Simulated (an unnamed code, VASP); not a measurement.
## Zr3H: VASP beside the unnamed code

The input INCAR:

```
PREC = Accurate ; ENCUT = 600
EDIFF = 1E-6 ; ISMEAR = 0
SIGMA = 0.1 ; LREAL = False
LASPH = True ; NELM = 60
ALGO = Normal ; ISIF = 3
LWAVE = False ; LCHARG = False
GGA = PE ; IBRION = 2
NSW = 90 ; EDIFFG = -0.04
```

The input KPOINTS:

```
Automatic mesh
0
Gamma
  4 4 4
```

Contents of POSCAR:

```
Zr3H
1.0
    5.0692614900      0.0000000000      0.0000000000
    0.0000000000      5.0692614900      0.0000000000
    0.0000000000      0.0000000000      5.0692614900
Zr H
6 2
Direct
    0.2500000000      0.0000000000      0.5000000000
    0.7500000000      0.0000000000      0.5000000000
    0.0000000000      0.5000000000      0.2500000000
    0.0000000000      0.5000000000      0.7500000000
    0.5000000000      0.7500000000      0.0000000000
    0.5000000000      0.2500000000      0.0000000000
    0.0000000000      0.0000000000      0.0000000000
    0.5000000000      0.5000000000      0.5000000000
```

Input for the unnamed code:

```yaml
crystal:
  lattice:
    - [5.06926149, 0.0, 0.0]
    - [0.0, 5.06926149, 0.0]
    - [0.0, 0.0, 5.06926149]
  atoms:
    - { symbol: Zr, position: [0.25, 0.0, 0.5] }
    - { symbol: Zr, position: [0.75, 0.0, 0.5] }
    - { symbol: Zr, position: [0.0, 0.5, 0.25] }
    - { symbol: Zr, position: [0.0, 0.5, 0.75] }
    - { symbol: Zr, position: [0.5, 0.75, 0.0] }
    - { symbol: Zr, position: [0.5, 0.25, 0.0] }
    - { symbol: H, position: [0.0, 0.0, 0.0] }
    - { symbol: H, position: [0.5, 0.5, 0.5] }
basis:
  ecutwfc: 420
kpoints:
  mp_grid: { grid: [4, 4, 4] }
hamiltonian:
  xc: pbe
scf:
  occupations: { method: gaussian, width: 0.1 }
  lower_state_search: "off"
output:
  forces: true
  stress: true
  eigenvalues: true
relax:
  adjacent_minimum: "off"
  f_tol: 0.04
  max_steps: 70
  cell: { stress_tol: 0.4 }
```

Change from the starting cell: species swapped into the Nb3Rh type (Pm-3n, No. 223).

Alike in both runs: task relaxation of cell and atoms; functional PBE; k mesh 4 × 4 × 4; occupations gaussian, width 0.1 eV; no spin polarisation.

|  | VASP | unnamed code |
| --- | --- | --- |
| version | VASP 6.6.1 | unnamed code |
| potentials or method | VASP PAW PBE potentials, release 64 (Zr_sv, H), cutoff 600 eV | scalar-relativistic, plane waves, PAW |
| valence electrons in the cell | 74 | 74 |

```tsv
	VASP	unnamed code	unnamed code less VASP
gap on the k mesh at the Fermi level, each at its own relaxed structure (eV)	none	none	-
relaxed volume (Å³/atom)	19.35	19.35	0.000
relaxed length of the cell vector where the two differ most in proportion (Å)	5.370	5.370	0.0000
```

A gap of «none» marks a metal or a gap that the smearing closes.

Noted on VASP's run: the volume moved by over 15 %.

Cost of the runs:

- unnamed code: 35 s of wall time on 1 thread of an Intel Xeon at 2.5 GHz (Skylake/Cascade Lake), started by `dft run input.yaml --threads 1 --pin off --max-ram 2560MiB --backend cpu --events-out ev --progress --plain --runs-dir out`.

Each run was timed once on a shared host, so it is rough. The unnamed code's time covers its whole relaxation, of 5 steps. The unnamed code was a development build.
